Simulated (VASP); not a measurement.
# SiP5 (P-6m2) in VASP: single point with PBE

Aim: the single point of SiP5 with PBE.

Program: VASP 6.6.1. These are calculated values, not measurements. Logs are shortened: lines on timing, memory, paths and dates and some standing lists are left out, and cuts for length are marked.

### 1 The cell of the first run

Symmetry: P-6m2, No. 187, hexagonal system. Conventional cell: a = 4.984 Å, b = 4.984 Å, c = 6.921 Å, α = 90.00°, β = 90.00°, γ = 120.00°. Within 3.3 Å of Si (site symmetry -6m2) lie 6 P at 2.49 Å. Within 2.6 Å of P (site symmetry 3m) lie 1 P at 1.98 Å. Within 3.2 Å of P (site symmetry mm2) lie 6 P at 2.40 to 2.89 Å and 2 Si at 2.49 Å.

The cell was generated, and may not be a known phase.

### 2 Single point, PBE

INCAR

```
  PREC = Accurate
  ENCUT = 500
  EDIFF = 1E-6
  ISMEAR = 0
  SIGMA = 0.2
  LREAL = False
  LASPH = True
  NELM = 120
  ALGO = Normal
  ISIF = 2
  LWAVE = False
  LCHARG = False
  GGA = PE
  NBANDS = 24
  GGA_COMPAT = False
```

KPOINTS

```
Automatic mesh
0
Gamma
  4 4 2
```

POSCAR

```
SiP5
1.0
    4.9838719244      0.0000000000      0.0000000000
   -2.4919359622      4.3161596958      0.0000000000
    0.0000000000      0.0000000000      6.9212825058
Si P
1 5
Direct
    0.6666666667      0.3333333333      0.5000000000
    0.3333333333      0.6666666667      0.8571593351
    0.3333333333      0.6666666667      0.1428406649
    0.1605723956      0.8394276044      0.5000000000
    0.1605723956      0.3211447911      0.5000000000
    0.6788552089      0.8394276044      0.5000000000
```

Potentials or basis: VASP PAW PBE potentials, release 64 (Si, P).

Run with:

```bash
> cat potpaw_PBE.64/Si/POTCAR potpaw_PBE.64/P/POTCAR > POTCAR
> mpirun -np 1 vasp_std > vasp.out
```

OUTCAR:

```text
PREC = Accurate
   ENCUT = 500
   EDIFF = 1E-6
   ISMEAR = 0
   LREAL = False
   LASPH = True
   NELM = 120
   ISIF = 2
   GGA = PE

 ion  position               nearest neighbor table
   1  0.667  0.333  0.500-   5 2.49   5 2.49   6 2.49   4 2.49   4 2.49   6 2.49
   2  0.333  0.667  0.857-   3 1.98   4 2.89   6 2.89   5 2.89
   3  0.333  0.667  0.143-   2 1.98   4 2.89   6 2.89   5 2.89
   4  0.161  0.839  0.500-   6 2.40   5 2.40   1 2.49   1 2.49   6 2.58   5 2.58   2 2.89   3 2.89

   5  0.161  0.321  0.500-   4 2.40   6 2.40   1 2.49   1 2.49   4 2.58   6 2.58   2 2.89   3 2.89

   6  0.679  0.839  0.500-   4 2.40   5 2.40   1 2.49   1 2.49   4 2.58   5 2.58   3 2.89   2 2.89

  LATTYP: Found a hexagonal cell.
 ALAT       =     4.9838719244
 C/A-ratio  =     1.3887360291

  Lattice vectors:

 A1 = (   4.9838719244,   0.0000000000,   0.0000000000)
 A2 = (  -2.4919359622,   4.3161596958,   0.0000000000)
 A3 = (   0.0000000000,   0.0000000000,   6.9212825058)

Analysis of symmetry for initial positions (statically):
=====================================================================
 Subroutine PRICEL returns:
 Original cell was already a primitive cell.

 Routine SETGRP: Setting up the symmetry group for a
 hexagonal supercell.

 Subroutine GETGRP returns: Found 12 space group operations
 (whereof 12 operations were pure point group operations)
 out of a pool of 24 trial point group operations.

The static configuration has the point symmetry D_3h.

Analysis of symmetry for dynamics (positions and initial velocities):
=====================================================================
 Subroutine PRICEL returns:
 Original cell was already a primitive cell.

 Routine SETGRP: Setting up the symmetry group for a
 hexagonal supercell.

 Subroutine GETGRP returns: Found 12 space group operations
 (whereof 12 operations were pure point group operations)
 out of a pool of 24 trial point group operations.

The dynamic configuration has the point symmetry D_3h.

 Subroutine INISYM returns: Found 12 space group operations
 (whereof 12 operations are pure point group operations),
 and found     1 'primitive' translations

----------------------------------------------------------------------------------------

                                     Primitive cell

  volume of cell :     148.8850

  direct lattice vectors                    reciprocal lattice vectors
     4.983871924  0.000000000  0.000000000     0.200647211  0.115843721  0.000000000
    -2.491935962  4.316159696  0.000000000     0.000000000  0.231687442  0.000000000
     0.000000000  0.000000000  6.921282506     0.000000000  0.000000000  0.144481893

  length of vectors
     4.983871924  4.983871924  6.921282506     0.231687442  0.231687442  0.144481893

  position of ions in fractional coordinates (direct lattice)
     0.666666667  0.333333333  0.500000000
     0.333333333  0.666666667  0.857159335
     0.333333333  0.666666667  0.142840665
     0.160572396  0.839427604  0.500000000
     0.160572396  0.321144791  0.500000000
     0.678855209  0.839427604  0.500000000

  ion indices of the primitive-cell ions
   primitive index   ion index
                 1           1
                 2           2
                 3           3
                 4           4
                 5           5
                 6           6

----------------------------------------------------------------------------------------

 KPOINTS: Automatic mesh

Automatic generation of k-mesh.
 Grid dimensions read from file:
 generate k-points for:    4    4    2

 Generating k-lattice:

  Cartesian coordinates                     Fractional coordinates (reciprocal lattice)
     0.050161803  0.028960930  0.000000000     0.250000000  0.000000000  0.000000000
     0.000000000  0.057921861  0.000000000     0.000000000  0.250000000  0.000000000
     0.000000000  0.000000000  0.072240947     0.000000000  0.000000000  0.500000000

  Length of vectors
     0.057921861  0.057921861  0.072240947

  Shift w.r.t. Gamma in fractional coordinates (k-lattice)
     0.000000000  0.000000000  0.000000000

 Subroutine IBZKPT returns following result:
 ===========================================

 Found      8 irreducible k-points:

 Following reciprocal coordinates:
            Coordinates               Weight
  0.000000  0.000000  0.000000      1.000000
  0.250000  0.000000  0.000000      6.000000
  0.500000  0.000000  0.000000      3.000000
  0.250000  0.250000  0.000000      6.000000
  0.000000  0.000000  0.500000      1.000000
  0.250000  0.000000  0.500000      6.000000
  0.500000  0.000000  0.500000      3.000000
  0.250000  0.250000  0.500000      6.000000
   k-points           NKPTS =      8   k-points in BZ     NKDIM =      8   number of bands    NBANDS=     24
   number of dos      NEDOS =    301   number of ions     NIONS =      6
   total plane-waves  NPLWV =  64800
   dimension x,y,z NGX =    36 NGY =   36 NGZ =   50
   dimension x,y,z NGXF=    72 NGYF=   72 NGZF=  100
   ions per type =               1   5
   NGX,Y,Z   is equivalent  to a cutoff of  12.01, 12.01, 12.01 a.u.
   NGXF,Y,Z  is equivalent  to a cutoff of  24.02, 24.02, 24.02 a.u.
 SYSTEM =  unknown system
   PREC   = accura    normal or accurate (medium, high low for compatibility)
   ISTART =      0    job   : 0-new  1-cont  2-samecut
   ICHARG =      2    charge: 1-file 2-atom 10-const
   ISPIN  =      1    spin polarized calculation?
   LNONCOLLINEAR =      F non collinear calculations
   LSORBIT =      F    spin-orbit coupling
   LASPH  =      T    aspherical Exc in radial PAW
   ENCUT  =  500.0 eV  36.75 Ry    6.06 a.u.   9.09  9.09 12.62*2*pi/ulx,y,z
   NELM   =    120;   NELMIN=  2; NELMDL= -5     # of ELM steps
   EDIFF  = 0.1E-05   stopping-criterion for ELM
   LREAL  =      F    real-space projection
   EDIFFG = 0.1E-04   stopping-criterion for IOM
   NSW    =      0    number of steps for IOM
   IBRION =     -1    ionic relax: 0-MD 1-quasi-New 2-CG
   NFREE  =      0    steps in history (QN), initial steepest desc. (CG)
   ISIF   =      2    stress and relaxation
   ISYM   =      2    0-nonsym 1-usesym 2-fastsym
   POTIM  = 0.5000    time-step for ionic-motion
   TEBEG  =    0.0;   TEEND  =   0.0 temperature during run
   PSTRESS=    0.0 pullay stress
   NELECT =      29.0000    total number of electrons
   NUPDOWN=      -1.0000    fix difference up-down
   EMIN   =  10.00;   EMAX   =-10.00  energy-range for DOS
   EFERMI =   0.00;   METHOD = LEGACY
   ISMEAR =     0;   SIGMA  =   0.20  broadening in eV -4-tet -1-fermi 0-gaus
   EFERMI_NEDOS =   21; number of points for ismear=-14 and -15
   IALGO  =     38    algorithm
   IMIX   =      4    mixing-type and parameters
     AMIX     =   0.40;   BMIX     =  1.00
     AMIX_MAG =   1.60;   BMIX_MAG =  1.00
  volume/ion in A,a.u.               =      24.81       167.45
  Fermi-wavevector in a.u.,A,eV,Ry     =   0.948980  1.793313 12.252911  0.900564
  Thomas-Fermi vector in A             =   2.077220
   LORBIT       =      0    0 simple, 1 ext, 2 COOP (PROOUT), +10 PAW based schemes
   GGA     = PE    functional components
   LHFCALC =     F    Hartree Fock is set to
   AEXX    =    0.0000 exact exchange contribution
   IVDW    =     0    specifies the selected vdW correction
   LEPSILON=     F    determine dielectric tensor
   LRPA    =     F    only Hartree local field effects (RPA)
 non-spin polarized calculation
 Gauss-broadening in eV      SIGMA  =   0.20
  energy-cutoff  :      500.00
  volume of cell :      148.89
 maximum number of plane-waves:      3794
   NGX = 19   NGY = 19   NGZ = 25

 number of electron      29.0000002 magnetization

 Free energy of the ion-electron system (eV)
  ---------------------------------------------------
  ext. energy  EPLUGINS =         0.00000000
  ---------------------------------------------------
  free energy    TOTEN  =       -27.63066032 eV

  energy without entropy =      -27.60465364  energy(sigma->0) =      -27.61765698

 E-fermi :   3.4849     XC(G=0):  -8.3003

 val. band max:        3.2985201767   @ k =   0.5000   0.0000   0.5000
 cond. band min:       3.6267009509   @ k =   0.2500   0.2500   0.5000
 fundamental gap:      0.3281807742
 Fermi energy:         3.4849213050

 k-point     1 :       0.0000    0.0000    0.0000
  band No.  band energies     occupation
      1     -11.4883      2.00000
      2      -8.2187      2.00000
      3      -4.8428      2.00000
      4      -4.8273      2.00000
      5      -4.8273      2.00000
      6      -4.0461      2.00000
[... 16 lines left out ...]
     23       8.9632      0.00000
     24       9.0823      0.00000

 k-point     2 :       0.2500    0.0000    0.0000
  band No.  band energies     occupation
      1     -11.0456      2.00000
      2      -8.3077      2.00000
      3      -7.0906      2.00000
      4      -5.5848      2.00000
      5      -4.6930      2.00000
      6      -4.5477      2.00000
[... 16 lines left out ...]
     23       9.1959      0.00000
     24       9.4982      0.00000

 k-point     3 :       0.5000    0.0000    0.0000
  band No.  band energies     occupation
      1     -10.0603      2.00000
      2      -9.2953      2.00000
      3      -7.9030      2.00000
      4      -5.9923      2.00000
      5      -5.0311      2.00000
      6      -4.5225      2.00000
[... 16 lines left out ...]
     23       9.7677      0.00000
     24       9.7781      0.00000

 k-point     4 :       0.2500    0.2500    0.0000
  band No.  band energies     occupation
      1     -10.2146      2.00000
      2      -8.8418      2.00000
      3      -7.7566      2.00000
      4      -7.3421      2.00000
      5      -4.5250      2.00000
      6      -2.5165      2.00000
[... 16 lines left out ...]
     23       8.7840      0.00000
     24       8.9069      0.00000

 k-point     5 :       0.0000    0.0000    0.5000
  band No.  band energies     occupation
      1     -11.4556      2.00000
      2      -8.4281      2.00000
      3      -4.8207      2.00000
      4      -4.8207      2.00000
      5      -4.7312      2.00000
      6      -3.2538      2.00000
[... 16 lines left out ...]
     23       8.9714      0.00000
     24       9.1707      0.00000

 k-point     6 :       0.2500    0.0000    0.5000
  band No.  band energies     occupation
      1     -11.0069      2.00000
      2      -8.3917      2.00000
      3      -7.3338      2.00000
      4      -5.5794      2.00000
      5      -4.7843      2.00000
      6      -2.9904      2.00000
[... 16 lines left out ...]
     23       9.2436      0.00000
     24       9.4179      0.00000

 k-point     7 :       0.5000    0.0000    0.5000
  band No.  band energies     occupation
      1     -10.0009      2.00000
      2      -9.1609      2.00000
      3      -8.3546      2.00000
      4      -5.9872      2.00000
      5      -5.2518      2.00000
      6      -2.7952      2.00000
[... 16 lines left out ...]
     23       9.7824      0.00000
     24      10.1733      0.00000

 k-point     8 :       0.2500    0.2500    0.5000
  band No.  band energies     occupation
      1     -10.1594      2.00000
      2      -8.5584      2.00000
      3      -8.3547      2.00000
      4      -7.4102      2.00000
      5      -3.3316      2.00000
      6      -2.4265      2.00000
[... 16 lines left out ...]
     23       8.6776      0.00000
     24       8.7552      0.00000

------------------------ aborting loop because EDIFF is reached ----------------------------------------

  FORCE on cell =-STRESS in cart. coord.  units (eV):
  Direction    XX          YY          ZZ          XY          YZ          ZX
  --------------------------------------------------------------------------------------
  -------------------------------------------------------------------------------------
  Total        0.2429306      0.2429306     -0.0926288      0.0000000     -0.0000000      0.0000000
  in kB        2.6142180      2.6142180     -0.9967950      0.0000000     -0.0000000      0.0000000
  external PRESSURE =       1.4105470 kB  Pullay stress =       0.0000000 kB

 VOLUME and BASIS-vectors are now :
 -----------------------------------------------------------------------------
  energy-cutoff  :      500.00
  volume of cell :      148.89
      direct lattice vectors                 reciprocal lattice vectors
     4.983871924  0.000000000  0.000000000     0.200647211  0.115843721  0.000000000
    -2.491935962  4.316159696  0.000000000     0.000000000  0.231687442  0.000000000
     0.000000000  0.000000000  6.921282506     0.000000000  0.000000000  0.144481893

 POSITION                                       TOTAL-FORCE (eV/Angst)
 -----------------------------------------------------------------------------------
      2.49194      1.43872      3.46064        -0.000000     -0.000000      0.000000
     -0.00000      2.87744      5.93264        -0.000000     -0.000000      0.027433
     -0.00000      2.87744      0.98864        -0.000000     -0.000000     -0.027433
     -1.29153      3.62310      3.46064        -0.056654      0.032709     -0.000000
      0.00000      1.38611      3.46064        -0.000000     -0.065418      0.000000
      1.29153      3.62310      3.46064         0.056654      0.032709     -0.000000
 -----------------------------------------------------------------------------------
    total drift:                                0.000000     -0.000000     -0.000000

  FREE ENERGIE OF THE ION-ELECTRON SYSTEM (eV)
  ---------------------------------------------------
  free  energy   TOTEN  =       -27.6306603201 eV

  energy  without entropy=      -27.6046536373  energy(sigma->0) =      -27.61765698
```

Run time: 32 s. Hardware: 1 thread of Intel Xeon 8481C, shared host; peak memory 0.24 GiB.

Results:

* Free energy: -27.6307 eV
* Pressure: 0.1 GPa
* Largest force: 0.065 eV/Å
* Band gap on the k mesh: zero (an odd number of electrons rules out a gap without spin polarisation)

Forces in eV/Å, atoms in the order of the input:
```
Si   0.000  0.000  0.000
P    0.000  0.000  0.027
P    0.000  0.000 -0.027
P   -0.057  0.033  0.000
P    0.000 -0.065  0.000
P    0.057  0.033  0.000
```

Caveat: the k points lie up to 0.45 Å⁻¹ apart, too coarse for converged energies and pressures of a metal; an odd number of electrons without spin polarisation forces a metal; a magnetic or distorted state may lie lower.

The gap in the log of VASP goes by the Fermi energy; the results here count the filled bands.